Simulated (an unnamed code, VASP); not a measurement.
**Two plane-wave programs on La3Si2F**

```
La Si F
1.0
     5.38646    0.00000    0.00000
     0.00000    5.38646    0.00000
     0.00000    0.00000    4.85512
La Si F
3 2 1
Direct
  0.00000 0.50000 0.50000
  0.50000 0.00000 0.50000
  0.50000 0.50000 0.50000
  0.00000 0.00000 0.23841
  0.00000 0.00000 0.76159
  0.50000 0.50000 0.00000
```

Alike in both runs: task relaxation of cell and atoms; functional PBE; k mesh 4 × 4 × 4; occupations gaussian, width 0.1 eV; no spin polarisation.

|  | VASP | unnamed code |
| --- | --- | --- |
| version | VASP 6.6.1 | unnamed code |
| potentials or method | VASP PAW PBE potentials, release 64 (La, Si, F), cutoff 600 eV | scalar-relativistic, plane waves, PAW |
| valence electrons in the cell | 48 | 48 |

```csv
,VASP,unnamed code,unnamed code less VASP
"gap on the k mesh at the Fermi level, each at its own relaxed structure (eV)",none,none,-
relaxed volume (Å³/atom),29.08,29.07,-0.008
relaxed cell length with the largest relative difference (Å),4.841,4.849,+0.0085
```

A gap of «none» marks a metal or a gap that the smearing closes.

Neither program's run includes spin-orbit coupling. Noted on VASP's run: the volume moved by over 15 %.

Run times:

- unnamed code: 179 s of wall time on 1 thread of an AMD EPYC (Zen 3), started by `dft run input.yaml --threads 1 --pin off --max-ram 2560MiB --backend cpu --events-out ev --progress --plain --runs-dir out`.

Each time is that of a single run on a host shared with other jobs, which can slow it. The unnamed code's time covers its whole relaxation, of 8 steps. The unnamed code was a development build.
